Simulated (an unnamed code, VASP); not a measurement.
## ZnO: VASP beside the unnamed code

```
Zn O
1.0
     3.23534    0.00000    0.00000
    -1.61767    2.80189    0.00000
     0.00000    0.00000    5.41939
Zn O
2 2
Cartesian
  0.0000 1.8679 0.0108
  1.6177 0.9340 2.7205
  0.0000 1.8679 2.0214
  1.6177 0.9340 4.7311
```

Change from the starting cell: uniaxial_z strain +4.0%.

Alike in both runs: task single point; functional HSE06; k mesh 6 × 6 × 4; no spin polarisation.

|  | VASP | unnamed code |
| --- | --- | --- |
| version | VASP 6.6.1 | unnamed code |
| potentials or method | VASP PAW PBE potentials, release 64 (Zn, O) | plane waves, PAW |
| plane-wave cutoff (eV) | 520 | 420 |
| occupations | gaussian, width 0.01 eV | fixed |
| valence electrons in the cell | 36 | 36 |

```tsv
	VASP	unnamed code	unnamed code less VASP
gap on the k mesh at the Fermi level (eV)	2.33	2.38	+0.045
pressure (GPa)	-2.8	-3.9	-1.10
traceless stress, the component that is largest in VASP (GPa)	-3.56	-3.51	+0.041
rms of the force components (eV/Å)	0.004	0.012	+0.0076
```

Atom by atom the forces differ by 0.008 eV/Å (rms over components). The unnamed code's warnings: stress exchange threshold loose, stress scf threshold loose.

Run times:

|  | VASP | unnamed code |
| --- | --- | --- |
| wall time | not given | 27 s |
| run on | 2 cores (one MPI rank each) | 2 threads |
| processor | Intel Xeon Platinum 8488C (Sapphire Rapids) | AMD EPYC 7R13 (Zen 3) |
| GPUs | none | 1 NVIDIA H100 GPU |
| launch command | `mpirun -np 2 vasp_std > vasp.out` | not recorded |

Each time is that of a single run on a host shared with other jobs, which can slow it. A run may also have computed things that aren't shown. The unnamed code was a development build.
